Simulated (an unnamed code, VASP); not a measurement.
Ir in VASP and in the unnamed code

The input POSCAR:

```
Ir
1.0
    2.5891457279      0.0000000000      0.0000000000
   -1.2945728639      2.2422659744      0.0000000000
    0.0000000000      0.0000000000      5.0390107936
Ir
2
Direct
    0.6666666667      0.3333333333      0.7500000000
    0.3333333333      0.6666666667      0.2500000000
```

The input INCAR.step1:

```
PREC = Accurate
ENCUT = 520
ISMEAR = 0
SIGMA = 0.15
LREAL = F
LASPH = T
NELM = 60
NBANDS = 16
GGA = PE
ALGO = Normal
EDIFF = 1E-4
LWAVE = T
LCHARG = F
```

Contents of INCAR.step2:

```
PREC = Accurate
ENCUT = 520
EDIFF = 1E-6
ISMEAR = 0
SIGMA = 0.15
LREAL = F
LASPH = T
NELM = 60
ALGO = Normal
ISIF = 2
LWAVE = F
LCHARG = F
METAGGA = R2SCAN
LMIXTAU = T
NBANDS = 16
ISTART = 1
```

Contents of KPOINTS:

```
Automatic mesh
0
Gamma
  24 24 12
```

Input for the unnamed code:

```yaml
crystal:
  lattice:
    - [2.5891457279, 0.0, 0.0]
    - [-1.2945728639, 2.2422659744, 0.0]
    - [0.0, 0.0, 5.0390107936]
  atoms:
    - { symbol: Ir, position: [0.6666666667, 0.3333333333, 0.75] }
    - { symbol: Ir, position: [0.3333333333, 0.6666666667, 0.25] }
basis:
  ecutwfc: 500
kpoints:
  mp_grid: { grid: [24, 24, 12] }
hamiltonian:
  xc: r2scan
scf:
  occupations: { method: gaussian, width: 0.15 }
output:
  forces: true
  stress: true
  eigenvalues: true
```

Alike in both runs: task single point; functional r2SCAN; k mesh 24 × 24 × 12; occupations gaussian, width 0.15 eV; no spin polarisation.

|  | VASP | unnamed code |
| --- | --- | --- |
| version | VASP 6.6.1 | unnamed code |
| potentials or method | VASP PAW PBE potentials, release 64 (Ir) | scalar-relativistic, plane waves, PAW |
| plane-wave cutoff (eV) | 520 | 500 |
| valence electrons in the cell | 18 | 34 |

VASP gave:

* gap on the k mesh at the Fermi level (eV): none
* pressure (GPa): 8.7
* traceless stress, the component that is largest in VASP (GPa): -44.72

Task: Which values does the unnamed code return?

Result: gap on the k mesh at the Fermi level (eV): none; pressure (GPa): 6.2; traceless stress, the component that is largest in VASP (GPa): -43.89.

VASP's potentials were made for PBE, not for r2SCAN. A gap of «none» marks a metal or a gap that the smearing closes. VASP's potentials hold 18 valence electrons a cell and the unnamed code's 34, so a difference there can come from the potentials and not from the codes.

Spin-orbit coupling is off throughout.

Cost of the runs:

|  | VASP | unnamed code |
| --- | --- | --- |
| wall time | not given | 49 s |
| run on | 1 core | 1 thread |
| processor | Intel Xeon 8259CL | Arm Neoverse N1 |
| launch command | `mpirun -np 1 vasp_std > vasp.out` | `dft run input.yaml --threads 1 --pin off --max-ram 2560MiB --backend cpu --events-out ev --progress --plain --runs-dir out` |

Each time is that of a single run on a shared host, so it is rough. A run may also have computed things that aren't shown. The unnamed code was a development build. These times show the scale of the cost.
